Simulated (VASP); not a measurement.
# SiNi (Pnma) in VASP: vibrations by perturbation theory with PBE

Aim: the vibrations by perturbation theory of SiNi with PBE.

Program: VASP 6.6.1. These are calculated values, not measurements. Logs are shortened: lines on timing, memory, paths and dates and some standing lists are left out, and cuts for length are marked.

## 1. The cell of the first run

It takes space group Pnma (No. 62, orthorhombic). The conventional cell has a = 5.142 Å, b = 3.321 Å, c = 5.570 Å, α = 90.00°, β = 90.00°, γ = 90.00°. Within 3.0 Å of Si (site symmetry m) lie 6 Ni at 2.27 to 2.39 Å and 2 Si at 2.64 Å. Within 3.0 Å of Ni (site symmetry m) lie 6 Si at 2.27 to 2.39 Å and 4 Ni at 2.66 to 2.68 Å.

## 2. Vibrations by perturbation theory, PBE

INCAR reads:

```
SYSTEM = SiNi
  PREC = Accurate
  ENCUT = 520
  EDIFF = 1E-8
  ISMEAR = -1
  SIGMA = 0.1
  LREAL = .FALSE.
  LASPH = .TRUE.
  NELM = 60
  ALGO = Normal
  ISIF = 2
  LWAVE = .FALSE.
  LCHARG = .FALSE.
  GGA = PE
  NBANDS = 38
  IBRION = 8
  NSW = 1
  KPAR = 4
```

KPOINTS reads:

```
Automatic mesh
0
G
  5 7 4
  0 0 0
```

POSCAR reads:

```
SiNi
1.0
    5.1415350000      0.0000000000      0.0000000000
    0.0000000000      3.3212970000      0.0000000000
    0.0000000000      0.0000000000      5.5697750000
Si Ni
4 4
Direct
    0.8210890000      0.7500000000      0.5823240000
    0.1789110000      0.2500000000      0.4176760000
    0.3210890000      0.7500000000      0.9176760000
    0.6789110000      0.2500000000      0.0823240000
    0.5079500000      0.2500000000      0.6885210000
    0.4920500000      0.7500000000      0.3114790000
    0.0079500000      0.2500000000      0.8114790000
    0.9920500000      0.7500000000      0.1885210000
```

Potentials or basis: VASP PAW PBE potentials, release 64 (Si, Ni).

Started as:

```console
> cat potpaw_PBE.64/Si/POTCAR potpaw_PBE.64/Ni/POTCAR > POTCAR
> mpirun -np 4 vasp_std > vasp.out
```

OUTCAR:

```text
SYSTEM = SiNi
   PREC = Accurate
   ENCUT = 520
   EDIFF = 1E-8
   ISMEAR = -1
   LREAL = .FALSE.
   LASPH = .TRUE.
   NELM = 60
   ISIF = 2
   GGA = PE
   IBRION = 8
   NSW = 1

 ion  position               nearest neighbor table
   1  0.821  0.750  0.582-   6 2.27   7 2.30   7 2.30   8 2.36   5 2.39   5 2.39   2 2.64   2 2.64

   2  0.179  0.250  0.418-   5 2.27   8 2.30   8 2.30   7 2.36   6 2.39   6 2.39   1 2.64   1 2.64

   3  0.321  0.750  0.918-   8 2.27   5 2.30   5 2.30   6 2.36   7 2.39   7 2.39   4 2.64   4 2.64

   4  0.679  0.250  0.082-   7 2.27   6 2.30   6 2.30   5 2.36   8 2.39   8 2.39   3 2.64   3 2.64

   5  0.508  0.250  0.689-   2 2.27   3 2.30   3 2.30   4 2.36   1 2.39   1 2.39   7 2.66   7 2.66
                             6 2.68   6 2.68
   6  0.492  0.750  0.311-   1 2.27   4 2.30   4 2.30   3 2.36   2 2.39   2 2.39   8 2.66   8 2.66
                             5 2.68   5 2.68
   7  0.008  0.250  0.811-   4 2.27   1 2.30   1 2.30   2 2.36   3 2.39   3 2.39   5 2.66   5 2.66
                             8 2.68   8 2.68
   8  0.992  0.750  0.189-   3 2.27   2 2.30   2 2.30   1 2.36   4 2.39   4 2.39   6 2.66   6 2.66
                             7 2.68   7 2.68

  LATTYP: Found a simple orthorhombic cell.
 ALAT       =     3.3212970000
 B/A-ratio  =     1.5480503550
 C/A-ratio  =     1.6769879357
[... 1275 lines left out ...]
  4Y     0.000000    0.139128    0.000000    0.000000    0.463683    0.000000    0.000000    1.061673   -0.000000    0.000000   -9.472953   -0.000000    0.000000    0.184939    0.000000    0.000000    4.774926    0.000000    0.000000    0.433225    0.000000    0.000000    2.415379    0.000000
  4Z     0.047104    0.000000    1.728890   -0.298655    0.000000    1.022738    0.768030    0.000000   -0.166169    2.379762    0.000000  -11.086645    0.814363    0.000000    2.780888   -1.717113    0.000000    2.825553   -2.618864    0.000000    2.238257    0.625373    0.000000    0.656488
  5X     2.678752    0.000000   -0.620054    3.412552    0.000000    2.614067    1.595801    0.000000   -1.714302    0.355316    0.000000    0.810975  -12.493436    0.000000   -0.845083    0.374965    0.000000   -0.231965    3.760430    0.000000   -0.134551    0.315620    0.000000    0.120914
  5Y     0.000000    2.416724    0.000000    0.000000    0.436749    0.000000    0.000000    4.776000    0.000000    0.000000    0.186211    0.000000    0.000000   -8.952289    0.000000    0.000000    1.468884    0.000000   -0.000000   -0.367371    0.000000    0.000000    0.035092    0.000000
  5Z    -0.149168    0.000000    0.678589    2.378720    0.000000    2.236317   -2.074766    0.000000    2.824589    0.907897    0.000000    2.754381   -0.842283    0.000000  -12.131029   -0.234483    0.000000    3.201850    0.133921    0.000000    0.072923   -0.119838    0.000000    0.362379
  6X     3.412552    0.000000    2.614067    2.678752    0.000000   -0.620054    0.355316    0.000000    0.810975    1.595801    0.000000   -1.714302    0.374965    0.000000   -0.231965  -12.493436    0.000000   -0.845083    0.315620    0.000000    0.120914    3.760430    0.000000   -0.134551
  6Y     0.000000    0.436749    0.000000    0.000000    2.416724    0.000000    0.000000    0.186211    0.000000    0.000000    4.776000    0.000000    0.000000    1.468884    0.000000    0.000000   -8.952289    0.000000    0.000000    0.035092    0.000000   -0.000000   -0.367371    0.000000
  6Z     2.378720    0.000000    2.236317   -0.149168    0.000000    0.678589    0.907897    0.000000    2.754381   -2.074766    0.000000    2.824589   -0.234483    0.000000    3.201850   -0.842283    0.000000  -12.131029   -0.119838    0.000000    0.362379    0.133921    0.000000    0.072923
  7X     1.595801    0.000000    1.714302    0.355316    0.000000   -0.810975    2.678752    0.000000    0.620054    3.412552    0.000000   -2.614067    3.760430    0.000000    0.134551    0.315620    0.000000   -0.120914  -12.493436    0.000000    0.845083    0.374965    0.000000    0.231965
  7Y     0.000000    4.776000    0.000000    0.000000    0.186211    0.000000    0.000000    2.416724    0.000000    0.000000    0.436749    0.000000   -0.000000   -0.367371    0.000000    0.000000    0.035092    0.000000    0.000000   -8.952289    0.000000    0.000000    1.468884   -0.000000
  7Z     2.074766    0.000000    2.824589   -0.907897    0.000000    2.754381    0.149168    0.000000    0.678589   -2.378720    0.000000    2.236317   -0.133921    0.000000    0.072923    0.119838    0.000000    0.362379    0.842283    0.000000  -12.131029    0.234483    0.000000    3.201850
  8X     0.355316    0.000000   -0.810975    1.595801    0.000000    1.714302    3.412552    0.000000   -2.614067    2.678752    0.000000    0.620054    0.315620    0.000000   -0.120914    3.760430    0.000000    0.134551    0.374965    0.000000    0.231965  -12.493436    0.000000    0.845083
  8Y     0.000000    0.186211    0.000000    0.000000    4.776000    0.000000    0.000000    0.436749    0.000000    0.000000    2.416724    0.000000    0.000000    0.035092    0.000000   -0.000000   -0.367371    0.000000    0.000000    1.468884   -0.000000    0.000000   -8.952289    0.000000
  8Z    -0.907897    0.000000    2.754381    2.074766    0.000000    2.824589   -2.378720    0.000000    2.236317    0.149168    0.000000    0.678589    0.119838    0.000000    0.362379   -0.133921    0.000000    0.072923    0.234483    0.000000    3.201850    0.842283    0.000000  -12.131029

 Eigenvectors and eigenvalues of the dynamical matrix
 ----------------------------------------------------

   1 f  =   12.456324 THz    78.265392 2PiTHz  415.498247 cm-1    51.515194 meV
             X         Y         Z           dx          dy          dz
      4.221658  2.490973  3.243414    -0.417996    0.000000   -0.230015
      0.919877  0.830324  2.326361     0.417996   -0.000000    0.230015
      1.650890  2.490973  5.111249     0.417996    0.000000   -0.230015
      3.490645  0.830324  0.458526    -0.417996   -0.000000    0.230015
      2.611643  0.830324  3.834907    -0.148627    0.000000   -0.016799
      2.529892  2.490973  1.734868     0.148627    0.000000    0.016799
      0.040875  0.830324  4.519755     0.148627   -0.000000   -0.016799
      5.100660  2.490973  1.050020    -0.148627   -0.000000    0.016799
[... 243 lines left out ...]
  24 f/i=    0.002626 THz     0.016502 2PiTHz    0.087604 cm-1     0.010862 meV
             X         Y         Z           dx          dy          dz
      4.221658  2.490973  3.243414    -0.284350   -0.000000   -0.000079
      0.919877  0.830324  2.326361    -0.284350   -0.000000   -0.000079
      1.650890  2.490973  5.111249    -0.284350   -0.000000    0.000079
      3.490645  0.830324  0.458526    -0.284350   -0.000000    0.000079
      2.611643  0.830324  3.834907    -0.411273   -0.000000    0.000012
      2.529892  2.490973  1.734868    -0.411273   -0.000000    0.000012
      0.040875  0.830324  4.519755    -0.411273   -0.000000   -0.000012
      5.100660  2.490973  1.050020    -0.411273   -0.000000   -0.000012

--------------------------------------------------------------------------------------------------------

 ELASTIC MODULI CONTR FROM IONIC RELAXATION (kBar)
 Direction    XX          YY          ZZ          XY          YZ          ZX
 --------------------------------------------------------------------------------
 XX        -160.9861    167.1207   -216.7161     -0.0000      0.0000     -0.0000
 YY         167.1207   -381.7184    221.4051      0.0000     -0.0000     -0.0000
 ZZ        -216.7161    221.4051   -588.5238     -0.0000      0.0000     -0.0000
 XY          -0.0000      0.0000     -0.0000    -20.8476     -0.0000     -0.0000
 YZ           0.0000     -0.0000      0.0000     -0.0000   -214.0830     -0.0000
 ZX          -0.0000     -0.0000      0.0000     -0.0000     -0.0000   -103.9694
 --------------------------------------------------------------------------------
```

stdout:

```text
POSCAR found type information on POSCAR SiNi
 POSCAR found :  2 types and       8 ions
 scaLAPACK will be used
 LDA part: xc-table for (Slater+PW92), standard interpolation
 POSCAR, INCAR and KPOINTS ok, starting setup
 FFT: planning ... GRIDC
 FFT: planning ... GRID_SOFT
 FFT: planning ... GRID
 WAVECAR not read
 entering main loop
 Linear response reoptimize wavefunctions to high precision
 Linear response DOF=           6
 Linear response progress:
 first order change of Fermi-energy  -0.86994E-01
 force on displaced ion       1 direction 1 : -11.571   0.000  -2.375
 Linear response progress:
 first order change of Fermi-energy  -0.61835E-04
 force on displaced ion       1 direction 2 :  -0.001  -9.473   0.001
 Linear response progress:
 first order change of Fermi-energy   0.61071E-01
 force on displaced ion       1 direction 3 :  -2.380   0.000 -11.087
 Linear response progress:
 first order change of Fermi-energy   0.15204E-01
 force on displaced ion       5 direction 1 : -12.493   0.000  -0.845
 Linear response progress:
 first order change of Fermi-energy   0.23304E-03
 force on displaced ion       5 direction 2 :  -0.001  -8.952   0.001
 Linear response progress:
 first order change of Fermi-energy   0.78624E-02
 force on displaced ion       5 direction 3 :  -0.842   0.000 -12.131
 Linear response finished
```

Wall time 19 min (4 MPI ranks of Intel Xeon Platinum 8259CL at 2.50GHz (Skylake/Cascade Lake), shared host); peak memory 0.63 GiB.

What came out:

```
Highest phonon frequency at Γ : 415 cm⁻¹
```

Phonon frequencies in cm⁻¹ (negative: imaginary):
| q point | frequencies |
| --- | --- |
| (0.000, 0.000, 0.000) | 0 0 0 156 172 192 204 205 224 226 226 265 290 301 306 309 332 334 353 353 377 397 402 415 |

Caveat: the cell stands under pressure or tension, which shifts response properties.
